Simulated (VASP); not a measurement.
PrScO: relaxation of cell and atoms with PBE

Crystal: PrScO.

```
Pr Sc O
1.0
     4.09002    0.00000    0.00000
    -2.04501    3.54206    0.00000
     0.00000    0.00000    4.19307
Pr Sc O
1 1 1
Direct
  0.00000 0.00000 0.00000
  0.66667 0.33333 0.50000
  0.33333 0.66667 0.50000
```

The cell was generated, and may not be a known phase.

| Property | Result |
| --- | --- |
| Program | VASP 6.6.1 |
| Task | relaxation of cell and atoms |
| Functional | PBE |
| Potentials or basis | VASP PAW PBE potentials, release 64 (Pr_3, Sc_sv, O), 4f in core |
| Cutoff | 600 eV |
| k mesh | 6 × 6 × 5 |
| Occupations | gaussian, width 0.2 eV |
| Spin | no spin polarisation |
| Dipole correction | no |
| Further INCAR settings | ALGO = Normal; EDIFF = 1e-07; IBRION = 2; EDIFFG = -0.08; NSW = 36; ISIF = 3 |

```json
{
  "Relaxed volume": "21.85 Å³/atom",
  "Relaxed cell": "a = 3.525 Å, b = 3.525 Å, c = 6.090 Å, α = 90.00°, β = 90.00°, γ = 120.00°",
  "Space group after relaxing (to 0.1 Å)": "P-6m2 (No. 187)",
  "Energy gained by relaxing": "609.2 meV/atom",
  "Ionic steps": "15",
  "Pressure after relaxing": "0.5 GPa",
  "Band gap on the k mesh": "zero (bands 14 and 15 overlap by 0.27 eV)"
}
```

Stress tensor (GPa, compression positive):
```
0.56 0.00 0.00
0.00 0.56 0.00
0.00 0.00 0.25
```

Step by step:
```
step  energy change (eV)  largest force (eV/Å)  pressure (GPa)  volume (Å³)
   1              0.0000                0.0000           -1.94        60.75
   2             -0.2970                0.0000            1.44        58.48
   3             -0.6839                0.0000           22.38        50.57
   4             -0.7546                0.0000           14.73        52.69
   5             -0.7425                0.0000           18.54        51.55
   6             -0.8086                0.0000           18.93        51.68
   7             -0.9465                0.0000           20.68        51.99
   8             -0.9134                0.0000           26.18        52.27
   9             -0.9829                0.0000           23.48        52.21
  10             -1.2006                0.0000           19.56        53.91
  11             -1.6443                0.0000            9.70        59.21
  12             -1.7181                0.0000           -3.83        70.59
  13             -1.8077                0.0000            1.35        65.47
  14             -1.8159                0.0000            1.11        65.50
  15             -1.8275                0.0000            0.45        65.55
```

Final structure:
```
Pr Sc O
1.0
     3.52528    0.00000    0.00000
    -1.76264    3.05298    0.00000
     0.00000    0.00000    6.09048
Pr Sc O
1 1 1
Direct
  0.00000 0.00000 0.00000
  0.66667 0.33333 0.50000
  0.33333 0.66667 0.50000
```

Levels at points of the mesh, in eV from the Fermi level:
```
           k point  band 12  band 13  band 14  band 15  band 16  band 17
(0.00, 0.00, 0.00)    -4.95    -3.26    -0.78     1.74     1.74     1.97
(0.50, 0.00, 0.00)    -4.92    -1.66    -0.28     0.12     1.12     1.12
```

Wall time 8.3 min on 1 thread of Intel(R) Xeon(R) Platinum 8259CL CPU @ 2.50GHz (Skylake/Cascade Lake), with other jobs on the host, peak memory 0.23 GiB.

Caveat: a cell axis changed by over 15 % at a fixed basis, so the end point is rough; spin-orbit coupling is left out, which moves the levels of the heavy elements; the 4f electrons are frozen in the core, so they carry no moment and show no levels; the run has no spin polarisation. With open d or f shells a metallic result of PBE can be an artefact of self-interaction; +U or a hybrid may open a gap.
